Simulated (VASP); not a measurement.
Set up this calculation in VASP 6.6.1, as the native input.

```
Task                   : relaxation of cell and atoms
Functional             : PBE
Potentials or basis    : VASP PAW PBE potentials, release 64 (Zn, Cl)
Cutoff                 : 600 eV
k mesh                 : 6 × 6 × 2
Occupations            : gaussian, width 0.1 eV
Spin                   : no spin polarisation
Dipole correction      : no
Further INCAR settings : ALGO = Normal; EDIFF = 1e-07; IBRION = 2; EDIFFG = -0.04; NSW = 90; ISIF = 3
```

The structure of ZnCl3 lies in POSCAR:

```
ZnCl3
1.0
    4.7841819100      0.0000000000      0.0000000000
   -2.3920909600      4.1432230700      0.0000000000
    0.0000000000      0.0000000000      8.4818919900
Zn Cl
2 6
Direct
    0.3333333300      0.6666666700      0.2500000000
    0.6666666700      0.3333333300      0.7500000000
    0.0000000000      0.0000000000      0.2500000000
    0.0000000000      0.0000000000      0.7500000000
    0.3333333300      0.6666666700      0.5699999900
    0.6666666700      0.3333333300      0.0699999900
    0.3333333300      0.6666666700      0.9300000100
    0.6666666700      0.3333333300      0.4300000100
```

The cell was generated, and may not be a known phase.

These files were run (other wordings do the same):

INCAR

```
PREC     = Accurate       # precision mode
ENCUT    = 600            # plane-wave cutoff, eV
EDIFF    = 1E-7           # SCF threshold, eV
ISMEAR   = 0              # smearing method
SIGMA    = 0.1            # smearing width, eV
LREAL    = False          # projectors in reciprocal space
LASPH    = True           # aspherical terms in the spheres
NELM     = 80             # most SCF steps
ALGO     = Normal         # electronic algorithm
ISIF     = 3              # what is computed and relaxed
LWAVE    = False          # write WAVECAR
LCHARG   = False          # write CHGCAR
GGA      = PE             # functional
IBRION   = 2              # ionic algorithm
NSW      = 90             # ionic steps
EDIFFG   = -0.04          # ionic threshold
```

KPOINTS

```
regular mesh
0
Gamma
  6 6 2
```

Potentials or basis: VASP PAW PBE potentials, release 64 (Zn, Cl).

The run is started by

```bash
$ cat potpaw_PBE.64/Zn/POTCAR potpaw_PBE.64/Cl/POTCAR > POTCAR
$ mpirun -np 1 vasp_std > vasp.out
```

Results of the run:

* Relaxed volume: 26.97 Å³/atom
* Relaxed cell: a = 5.794 Å, b = 5.794 Å, c = 7.421 Å, α = 90.00°, β = 90.00°, γ = 120.00°
* Space group after relaxing (to 0.1 Å): P6_3/mmc (No. 194)
* Energy gained by relaxing: 229.4 meV/atom
* Ionic steps: 31
* Pressure after relaxing: 0.1 GPa
* Largest force after relaxing: 0.020 eV/Å
* Band gap on the k mesh: zero (bands 33 and 34 overlap by 0.27 eV)

Caveat: the k points lie up to 0.42 Å⁻¹ apart in the final cell; the volume moved by over 15 % at a fixed basis, so the end points are rough.

It took 89 min on 1 thread of Intel Xeon 8259CL, with other jobs on the host, peak memory 0.39 GiB.
